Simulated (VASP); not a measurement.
# Cr3Cd (Pm-3m) in VASP: a series of runs, part 2 of 2

VASP 6.6.1.

### 4 Single point, PBE

File INCAR:

```
SYSTEM = Cr3Cd
PREC = Accurate
ENCUT = 520
EDIFF = 1E-6
ISMEAR = 0
SIGMA = 0.1
LREAL = .FALSE.
LASPH = .TRUE.
NELM = 80
ALGO = Fast
ISIF = 2
LWAVE = .FALSE.
LCHARG = .FALSE.
GGA = PE
NBANDS = 32
```

File KPOINTS:

```
regular mesh
0
G
  12 12 12
  0 0 0
```

File POSCAR:

```
Cr3Cd
1.0
    3.7832837697      0.0000000000      0.0000000000
    0.0000000000      3.7832837697      0.0000000000
    0.0000000000      0.0000000000      3.7832837697
Cr Cd
3 1
Direct
    0.0000000000      0.5000000000      0.5000000000
    0.5000000000      0.0000000000      0.5000000000
    0.5000000000      0.5000000000      0.0000000000
    0.0000000000      0.0000000000      0.0000000000
```

Potentials or basis: VASP PAW PBE potentials, release 64 (Cr_pv, Cd).

Command:

```console
$ cat potpaw_PBE.64/Cr_pv/POTCAR potpaw_PBE.64/Cd/POTCAR > POTCAR
$ mpirun -np 1 vasp_std > vasp.out
```

OUTCAR:

```text
SYSTEM = Cr3Cd
   PREC = Accurate
   ENCUT = 520
   EDIFF = 1E-6
   ISMEAR = 0
   LREAL = .FALSE.
   LASPH = .TRUE.
   NELM = 80
   ISIF = 2
   GGA = PE

 ion  position               nearest neighbor table
   1  0.000  0.500  0.500-   2 2.68   3 2.68   4 2.68   3 2.68   4 2.68   2 2.68   4 2.68   4 2.68
                             2 2.68   3 2.68   3 2.68   2 2.68
   2  0.500  0.000  0.500-   1 2.68   3 2.68   4 2.68   3 2.68   4 2.68   1 2.68   3 2.68   3 2.68
                             1 2.68   4 2.68   4 2.68   1 2.68
   3  0.500  0.500  0.000-   1 2.68   2 2.68   4 2.68   1 2.68   2 2.68   2 2.68   4 2.68   2 2.68
                             1 2.68   4 2.68   1 2.68   4 2.68
   4  0.000  0.000  0.000-   1 2.68   2 2.68   3 2.68   1 2.68   2 2.68   1 2.68   3 2.68   1 2.68
                             2 2.68   3 2.68   2 2.68   3 2.68

  LATTYP: Found a simple cubic cell.
 ALAT       =     3.7832837697

  Lattice vectors:

 A1 = (   3.7832837697,   0.0000000000,   0.0000000000)
 A2 = (   0.0000000000,   3.7832837697,   0.0000000000)
 A3 = (   0.0000000000,   0.0000000000,   3.7832837697)

Analysis of symmetry for initial positions (statically):
=====================================================================
 Subroutine PRICEL returns:
 Original cell was already a primitive cell.

 Routine SETGRP: Setting up the symmetry group for a
 simple cubic supercell.

 Subroutine GETGRP returns: Found 48 space group operations
 (whereof 48 operations were pure point group operations)
 out of a pool of 48 trial point group operations.

The static configuration has the point symmetry O_h .

Analysis of symmetry for dynamics (positions and initial velocities):
=====================================================================
 Subroutine PRICEL returns:
 Original cell was already a primitive cell.

 Routine SETGRP: Setting up the symmetry group for a
 simple cubic supercell.

 Subroutine GETGRP returns: Found 48 space group operations
 (whereof 48 operations were pure point group operations)
 out of a pool of 48 trial point group operations.

[... 125 lines left out ...]
  volume/ion in A,a.u.               =      13.54        91.36
  Fermi-wavevector in a.u.,A,eV,Ry     =   1.572605  2.971793 33.648386  2.473087
  Thomas-Fermi vector in A             =   2.674014
   LORBIT       =      0    0 simple, 1 ext, 2 COOP (PROOUT), +10 PAW based schemes
   GGA     = PE    functional components
   LHFCALC =     F    Hartree Fock is set to
   AEXX    =    0.0000 exact exchange contribution
   IVDW    =     0    specifies the selected vdW correction
   LEPSILON=     F    determine dielectric tensor
   LRPA    =     F    only Hartree local field effects (RPA)
 non-spin polarized calculation
 RMM-DIIS sequential band-by-band and
 Gauss-broadening in eV      SIGMA  =   0.10
  energy-cutoff  :      520.00
  volume of cell :       54.15
 maximum number of plane-waves:      1478
   NGX = 15   NGY = 15   NGZ = 15

 number of electron      47.9999945 magnetization

 Free energy of the ion-electron system (eV)
  ---------------------------------------------------
  ext. energy  EPLUGINS =         0.00000000
  ---------------------------------------------------
  free energy    TOTEN  =       -26.62388309 eV

  energy without entropy =      -26.60925382  energy(sigma->0) =      -26.61656846

 E-fermi :   8.1673     XC(G=0): -13.0030

 val. band max:        8.1667205559   @ k =   0.5000   0.0833   0.0833
 cond. band min:       8.1804607149   @ k =   0.2500   0.0833   0.0833
 fundamental gap:      0.0137401590
 Fermi energy:         8.1672696202

 k-point     1 :       0.0000    0.0000    0.0000
  band No.  band energies     occupation
      1     -34.9952      2.00000
      2     -34.9952      2.00000
      3     -34.9952      2.00000
      4     -34.7877      2.00000
      5     -34.7877      2.00000
      6     -34.7877      2.00000
[... 829 lines left out ...]
     31       9.7960      0.00000
     32      11.4769      0.00000

 [... further k-points ...]

------------------------ aborting loop because EDIFF is reached ----------------------------------------

  FORCE on cell =-STRESS in cart. coord.  units (eV):
  Direction    XX          YY          ZZ          XY          YZ          ZX
  --------------------------------------------------------------------------------------
  -------------------------------------------------------------------------------------
  Total        0.2101183      0.2101183      0.2101183      0.0000000      0.0000000     -0.0000000
  in kB        6.2168126      6.2168126      6.2168126      0.0000000      0.0000000     -0.0000000
  external PRESSURE =       6.2168126 kB  Pullay stress =       0.0000000 kB

 VOLUME and BASIS-vectors are now :
 -----------------------------------------------------------------------------
  energy-cutoff  :      520.00
  volume of cell :       54.15
      direct lattice vectors                 reciprocal lattice vectors
     3.783283770  0.000000000  0.000000000     0.264320643  0.000000000  0.000000000
     0.000000000  3.783283770  0.000000000     0.000000000  0.264320643  0.000000000
     0.000000000  0.000000000  3.783283770     0.000000000  0.000000000  0.264320643

 POSITION                                       TOTAL-FORCE (eV/Angst)
 -----------------------------------------------------------------------------------
      0.00000      1.89164      1.89164         0.000000      0.000000      0.000000
      1.89164      0.00000      1.89164         0.000000      0.000000      0.000000
      1.89164      1.89164      0.00000         0.000000      0.000000      0.000000
      0.00000      0.00000      0.00000         0.000000      0.000000      0.000000
 -----------------------------------------------------------------------------------
    total drift:                                0.000000      0.000000      0.000000

  FREE ENERGIE OF THE ION-ELECTRON SYSTEM (eV)
  ---------------------------------------------------
  free  energy   TOTEN  =       -26.6238830893 eV

  energy  without entropy=      -26.6092538240  energy(sigma->0) =      -26.61656846
```

OSZICAR:

```text
N       E                     dE             d eps       ncg     rms          rms(c)
DAV:   1     0.568793131525E+03    0.56879E+03   -0.27444E+04  5512   0.181E+03
DAV:   2    -0.303625587497E+01   -0.57183E+03   -0.55042E+03  5472   0.526E+02
DAV:   3    -0.308466547568E+02   -0.27810E+02   -0.26374E+02  6240   0.134E+02
DAV:   4    -0.313459392749E+02   -0.49928E+00   -0.49265E+00  5872   0.173E+01
[... 12 lines left out ...]
RMM:  17    -0.266238851725E+02    0.96654E-04   -0.46751E-04  7123   0.178E-01    0.188E-01
RMM:  18    -0.266238884916E+02   -0.33191E-05   -0.10052E-04  5790   0.766E-02    0.577E-02
RMM:  19    -0.266238819333E+02    0.65583E-05   -0.35282E-05  5369   0.469E-02    0.610E-02
RMM:  20    -0.266238827718E+02   -0.83856E-06   -0.17672E-05  6606   0.177E-02    0.376E-02
RMM:  21    -0.266238830893E+02   -0.31746E-06   -0.30186E-06  4163   0.821E-03
   1 F= -.26623883E+02 E0= -.26616568E+02  d E =-.146293E-01
```

stdout:

```text
POSCAR found type information on POSCAR CrCd
 POSCAR found :  2 types and       4 ions
 scaLAPACK will be used
 LDA part: xc-table for (Slater+PW92), standard interpolation
 POSCAR, INCAR and KPOINTS ok, starting setup
 FFT: planning ... GRIDC
 FFT: planning ... GRID_SOFT
 FFT: planning ... GRID
 WAVECAR not read
 entering main loop
```

It took 3.1 min on 1 thread of Oxide Virtual Turin-like, shared host; peak memory 0.21 GiB.

Results:

```yaml
Free_energy: -26.6239 eV
Pressure: 0.6 GPa
Band_gap_on_the_k_mesh: zero (bands 24 and 25 overlap by 1.18 eV)
```

Caveat: the run has no spin polarisation.

### 5 Relaxation of cell and atoms, PBE

File INCAR:

```
SYSTEM = Cr3Cd
PREC = Accurate
ENCUT = 600
EDIFF = 1E-7
ISMEAR = 0
SIGMA = 0.1
LREAL = .FALSE.
LASPH = .TRUE.
NELM = 80
ALGO = Fast
ISIF = 3
LWAVE = .FALSE.
LCHARG = .FALSE.
GGA = PE
IBRION = 2
NSW = 100
EDIFFG = -0.01
```

File KPOINTS:

```
Automatic mesh
0
G
  12 12 12
  0 0 0
```

File POSCAR:

```
Cr3Cd
1.0
    3.7849599059      0.0000000000      0.0000000000
    0.0000000000      3.7849599059      0.0000000000
    0.0000000000      0.0000000000      3.7849599059
Cr Cd
3 1
Direct
    0.0000000000      0.5000000000      0.5000000000
    0.5000000000      0.0000000000      0.5000000000
    0.5000000000      0.5000000000      0.0000000000
    0.0000000000      0.0000000000      0.0000000000
```

Potentials or basis: VASP PAW PBE potentials, release 64 (Cr_pv, Cd).

Command:

```console
$ cat potpaw_PBE.64/Cr_pv/POTCAR potpaw_PBE.64/Cd/POTCAR > POTCAR
$ mpirun -np 1 vasp_std > vasp.out
```

OUTCAR:

```text
SYSTEM = Cr3Cd
   PREC = Accurate
   ENCUT = 600
   EDIFF = 1E-7
   ISMEAR = 0
   LREAL = .FALSE.
   LASPH = .TRUE.
   NELM = 80
   ISIF = 3
   GGA = PE
   IBRION = 2
   NSW = 100
   EDIFFG = -0.01

 ion  position               nearest neighbor table
   1  0.000  0.500  0.500-   2 2.68   3 2.68   4 2.68   3 2.68   4 2.68   2 2.68   4 2.68   4 2.68
                             2 2.68   3 2.68   3 2.68   2 2.68
   2  0.500  0.000  0.500-   1 2.68   3 2.68   4 2.68   3 2.68   4 2.68   1 2.68   3 2.68   3 2.68
                             1 2.68   4 2.68   4 2.68   1 2.68
   3  0.500  0.500  0.000-   1 2.68   2 2.68   4 2.68   1 2.68   2 2.68   2 2.68   4 2.68   2 2.68
                             1 2.68   4 2.68   1 2.68   4 2.68
   4  0.000  0.000  0.000-   1 2.68   2 2.68   3 2.68   1 2.68   2 2.68   1 2.68   3 2.68   1 2.68
                             2 2.68   3 2.68   2 2.68   3 2.68

  LATTYP: Found a simple cubic cell.
 ALAT       =     3.7849599059

  Lattice vectors:

 A1 = (   3.7849599059,   0.0000000000,   0.0000000000)
 A2 = (   0.0000000000,   3.7849599059,   0.0000000000)
 A3 = (   0.0000000000,   0.0000000000,   3.7849599059)

Analysis of symmetry for initial positions (statically):
=====================================================================
 Subroutine PRICEL returns:
[... 184 lines left out ...]
  -------------------------------------------------------------------------------------
  Total        0.0943854      0.0943854      0.0943854      0.0000000      0.0000000     -0.0000000
  in kB        2.7888923      2.7888923      2.7888923      0.0000000      0.0000000     -0.0000000
  external PRESSURE =       2.7888923 kB  Pullay stress =       0.0000000 kB
[... 63 lines left out ...]
--------------------------------------- Ionic step        3  -------------------------------------------

 number of electron      47.9999972 magnetization

 Free energy of the ion-electron system (eV)
  ---------------------------------------------------
  ext. energy  EPLUGINS =         0.00000000
  ---------------------------------------------------
  free energy    TOTEN  =       -26.62369721 eV

  energy without entropy =      -26.60901591  energy(sigma->0) =      -26.61635656

 E-fermi :   8.1349     XC(G=0): -12.9873

 val. band max:        8.1342032881   @ k =   0.5000   0.0833   0.0833
 cond. band min:       8.1475970057   @ k =   0.2500   0.0833   0.0833
 fundamental gap:      0.0133937176
 Fermi energy:         8.1348826144

 k-point     1 :       0.0000    0.0000    0.0000
  band No.  band energies     occupation
      1     -35.0266      2.00000
      2     -35.0266      2.00000
      3     -35.0266      2.00000
      4     -34.8210      2.00000
      5     -34.8210      2.00000
      6     -34.8210      2.00000
[... 733 lines left out ...]
     27       8.6241      0.00000
     28       8.8805      0.00000

 [... further k-points ...]

------------------------ aborting loop because EDIFF is reached ----------------------------------------

  FORCE on cell =-STRESS in cart. coord.  units (eV):
  Direction    XX          YY          ZZ          XY          YZ          ZX
  --------------------------------------------------------------------------------------
  -------------------------------------------------------------------------------------
  Total        0.0020410      0.0020410      0.0020410      0.0000000      0.0000000      0.0000000
  in kB        0.0602244      0.0602244      0.0602244      0.0000000      0.0000000      0.0000000
  external PRESSURE =       0.0602244 kB  Pullay stress =       0.0000000 kB
[... 19 lines left out ...]
  FREE ENERGIE OF THE ION-ELECTRON SYSTEM (eV)
  ---------------------------------------------------
  free  energy   TOTEN  =       -26.6236972128 eV

  energy  without entropy=      -26.6090159077  energy(sigma->0) =      -26.61635656

 reached required accuracy - stopping structural energy minimisation
```

Wall time 4.9 min (1 thread of Oxide Virtual Turin-like, shared host); peak memory 0.24 GiB.

Results:

| Quantity | Value |
| --- | --- |
| Free energy | -26.6237 eV |
| Relaxed volume | 13.57 Å³/atom |
| Relaxed cell | a = 3.787 Å, b = 3.787 Å, c = 3.787 Å, α = 90.00°, β = 90.00°, γ = 90.00° |
| Space group after relaxing (to 0.1 Å) | Pm-3m (No. 221) |
| Energy gained by relaxing | 0.0 meV/atom |
| Ionic steps | 3 |
| Pressure after relaxing | 0.0 GPa |
| Band gap on the k mesh | zero (bands 24 and 25 overlap by 1.17 eV) |

Final structure:
```
CELL_PARAMETERS angstrom
3.78672 0.00000 0.00000
0.00000 3.78672 0.00000
0.00000 0.00000 3.78672
ATOMIC_POSITIONS crystal
Cr 0.00000 0.50000 0.50000
Cr 0.50000 0.00000 0.50000
Cr 0.50000 0.50000 0.00000
Cd 0.00000 0.00000 0.00000
```

Caveat: the run has no spin polarisation.

### 6 Summary

```tsv
task	cell	k mesh	cutoff (eV)	gap on the mesh (eV)	pressure (GPa)	relaxed volume (Å³/atom)
single point	a = 3.785 Å, 4 atoms	4 × 4 × 4	520	none	0.5	-
relaxation of cell and atoms	relaxed from a = 3.864 Å, 4 atoms	4 × 4 × 4	600	none	-0.1	13.60
single point	a = 3.783 Å, 4 atoms	12 × 12 × 12	520	none	0.6	-
relaxation of cell and atoms	relaxed from a = 3.785 Å, 4 atoms	12 × 12 × 12	600	none	0.0	13.57
```

Alike in all rows: level PBE; potentials or basis VASP PAW PBE potentials, release 64 (Cr_pv, Cd); no spin polarisation; smearing gaussian 0.1 eV.

Caveats: some runs use coarse meshes; the run has no spin polarisation.

Total energies depend on the potentials used, so only differences within one code and one set of settings carry meaning.

The gap in the log of VASP goes by the Fermi energy; the results here count the filled bands.